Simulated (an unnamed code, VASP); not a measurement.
## One calculation of In, two programs

INCAR

```
PREC = Accurate
ENCUT = 600
EDIFF = 1E-7
ISMEAR = -1
SIGMA = 0.05
LREAL = F
LASPH = T
NELM = 80
ALGO = Normal
ISIF = 3
LWAVE = F
LCHARG = F
GGA = PE
IBRION = 2
NSW = 60
EDIFFG = -0.005
```

File KPOINTS:

```
regular mesh
0
Gamma
  13 13 13
```

Contents of POSCAR:

```
In
1.0
   -2.9535070979      2.9535070979      1.6244289038
    2.9535070979     -2.9535070979      1.6244289038
    2.9535070979      2.9535070979     -1.6244289038
In
2
Direct
   -0.3750000000     -0.1250000000     -0.2500000000
    0.3750000000      0.1250000000      0.2500000000
```

Input for the unnamed code:

```yaml
crystal:
  lattice:
    - [-2.9535070979, 2.9535070979, 1.6244289038]
    - [2.9535070979, -2.9535070979, 1.6244289038]
    - [2.9535070979, 2.9535070979, -1.6244289038]
  atoms:
    - { symbol: In, position: [-0.375, -0.125, -0.25] }
    - { symbol: In, position: [0.375, 0.125, 0.25] }
kpoints:
  mp_grid: { grid: [13, 13, 13] }
scf:
  occupations: { method: fermi_dirac, width: 0.05 }
hamiltonian:
  xc: pbe
  pseudopotentials: { kind: paw }
output:
  forces: true
  stress: true
relax:
  f_tol: 0.005
  max_steps: 40
  cell: {}
```

Alike in both runs: task relaxation of cell and atoms; functional PBE; k mesh 13 × 13 × 13; occupations fermi-dirac, width 0.05 eV; no spin polarisation.

```csv
,VASP,unnamed code
version,VASP 6.6.1,unnamed code
potentials or method,"VASP PAW PBE potentials, release 64 (In_d)","PAW with the unnamed code's default frozen-core files, scalar-relativistic"
plane-wave cutoff (eV),600,420
valence electrons in the cell,26,26
```

The unnamed code gave:

* relaxed volume (Å³/atom): 28.77
* relaxed length of the cell vector where the two differ most in proportion (Å): 4.537

Q: What did VASP give for the same quantities?

A: Relaxed volume (Å³/atom): 28.77; relaxed length of the cell vector where the two differ most in proportion (Å): 4.536.

Cost of the runs:

|  | unnamed code | VASP |
| --- | --- | --- |
| wall time | 44 s | not given |
| run on | 1 thread | 1 core |
| processor | Arm Neoverse V1 | Intel Xeon 8259CL |
| launch command | `dft run input.yaml --threads 1 --pin off --max-ram 2048MiB --backend cpu --events-out ev --progress --plain --runs-dir out` | `mpirun -np 1 vasp_std > vasp.out` |

Each time is that of a single run on a host shared with other jobs, which can slow it. The unnamed code's time covers its whole relaxation, of 5 steps. The unnamed code was a development build. These times show the scale of the cost.
